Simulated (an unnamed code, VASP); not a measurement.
## One calculation of GaN, two programs

Contents of INCAR:

```
SYSTEM = GaN
PREC = Accurate ; ENCUT = 520
EDIFF = 1E-6 ; ISMEAR = 0
SIGMA = 0.05 ; LREAL = .False.
LASPH = .True. ; NELM = 100
ALGO = Normal ; ISIF = 2
LWAVE = .False. ; LCHARG = .True.
GGA = PE ; LELF = .True.
LVHAR = .True. ; NBANDS = 46
```

File KPOINTS:

```
regular mesh
0
Gamma
  6 6 6
  0 0 0
```

Contents of POSCAR:

```
GaN
1.0
    4.5070012150      0.0000000000      0.0000000000
    0.0000000000     -4.5070012150      0.0000000000
    0.0000000000      0.0000000000     -4.5070012150
Ga N
4 4
Direct
    0.0000000000      0.5000000000      0.4068116515
    0.5000000000      0.0000000000      0.5000000000
    0.5000000000      0.5000000000      0.0000000000
    0.0000000000      0.0000000000      0.0000000000
    0.7500000000      0.7500000000      0.7500000000
    0.2500000000      0.2500000000      0.7500000000
    0.2500000000      0.7500000000      0.2500000000
    0.7500000000      0.2500000000      0.2500000000
```

Input for the unnamed code:

```yaml
crystal:
  lattice:
    - [4.507001215, 0.0, 0.0]
    - [0.0, -4.507001215, 0.0]
    - [0.0, 0.0, -4.507001215]
  atoms:
    - { symbol: Ga, position: [0.0, 0.5, 0.4068116515] }
    - { symbol: Ga, position: [0.5, 0.0, 0.5] }
    - { symbol: Ga, position: [0.5, 0.5, 0.0] }
    - { symbol: Ga, position: [0.0, 0.0, 0.0] }
    - { symbol: "N", position: [0.75, 0.75, 0.75] }
    - { symbol: "N", position: [0.25, 0.25, 0.75] }
    - { symbol: "N", position: [0.25, 0.75, 0.25] }
    - { symbol: "N", position: [0.75, 0.25, 0.25] }
basis:
  ecutwfc: 420
kpoints:
  mp_grid: { grid: [6, 6, 6] }
hamiltonian:
  xc: pbe
scf:
  occupations: { method: gaussian, width: 0.05 }
output:
  forces: true
  stress: true
  eigenvalues: true
```

Alike in both runs: task single point; functional PBE; k mesh 6 × 6 × 6; occupations gaussian, width 0.05 eV; no spin polarisation.

```csv
,VASP,unnamed code
version,VASP 6.6.1,unnamed code
potentials or method,"VASP PAW PBE potentials, release 64 (Ga_d, N), cutoff 520 eV","scalar-relativistic, plane waves, PAW"
valence electrons in the cell,72,72
```

|  | VASP | unnamed code | unnamed code less VASP |
| --- | --- | --- | --- |
| gap on the k mesh at the Fermi level (eV) | 1.19 | 1.20 | +0.005 |
| least direct gap on the mesh (eV) | 1.19 | 1.20 | +0.005 |
| pressure (GPa) | 10.0 | 10.1 | +0.07 |
| traceless stress, the component that is largest in VASP (GPa) | -7.12 | -7.33 | -0.212 |
| rms of the force components (eV/Å) | 1.699 | 1.715 | +0.0165 |

Atom by atom the forces differ by 0.025 eV/Å (rms over components).

Time and hardware:

|  | unnamed code | VASP |
| --- | --- | --- |
| wall time | 10 s | not given |
| run on | 2 threads | 1 core |
| processor | Arm Neoverse V1 | Intel Xeon Platinum 8259CL (Skylake/Cascade Lake) |
| launch command | `dft run input.yaml --threads 2 --pin off --max-ram 5120MiB --backend cpu --events-out ev --progress --plain --runs-dir out` | `mpirun -np 1 vasp_std > vasp.out` |

Each run was timed once on a shared host, so it is rough. A run may also have computed things that aren't shown. The unnamed code was a development build.
